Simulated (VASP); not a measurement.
Write the native input for VASP 6.6.1 that does the following.

| Item | Value |
| --- | --- |
| Task | single point |
| Functional | PBE |
| Potentials or basis | VASP PAW PBE potentials, release 64 (Ga_d, As) |
| Cutoff | 500 eV |
| k mesh | 18 × 18 × 18 |
| Occupations | gaussian, width 0.02 eV |
| Spin | no spin polarisation |
| Dipole correction | no |
| Further INCAR settings | ALGO = Normal; EDIFF = 1e-06; NBANDS = 16 |

The structure of GaAs lies in POSCAR:

```
GaAs
1.0
    0.0000000000      2.8268500000      2.8268500000
    2.8268500000      0.0000000000      2.8268500000
    2.8268500000      2.8268500000      0.0000000000
Ga As
1 1
Direct
    0.0000000000      0.0000000000      0.0000000000
    0.2500000000      0.2500000000      0.2500000000
```

One way to write it, as run:

INCAR

```
PREC = Accurate
ENCUT = 500
EDIFF = 1E-6
ISMEAR = 0
SIGMA = 0.02
LREAL = F
LASPH = T
NELM = 120
ALGO = Normal
ISIF = 2
LWAVE = F
LCHARG = F
GGA = PE
NBANDS = 16
GGA_COMPAT = F
```

KPOINTS

```
Automatic mesh
0
Gamma
  18 18 18
```

Potentials or basis: VASP PAW PBE potentials, release 64 (Ga_d, As).

Command:

```bash
$ cat potpaw_PBE.64/Ga_d/POTCAR potpaw_PBE.64/As/POTCAR > POTCAR
$ mpirun -np 1 vasp_std > vasp.out
```

It gave:

| Quantity | Value |
| --- | --- |
| Pressure | 3.5 GPa |
| Band gap on the k mesh | 0.52 eV |

Caveat: the cell stands under pressure; semilocal functionals underestimate gaps, and a narrow one can read as zero.

Run time: 83 s on 1 thread of Intel(R) Xeon(R) Processor (Emerald Rapids), on a shared host, peak memory 0.28 GiB.
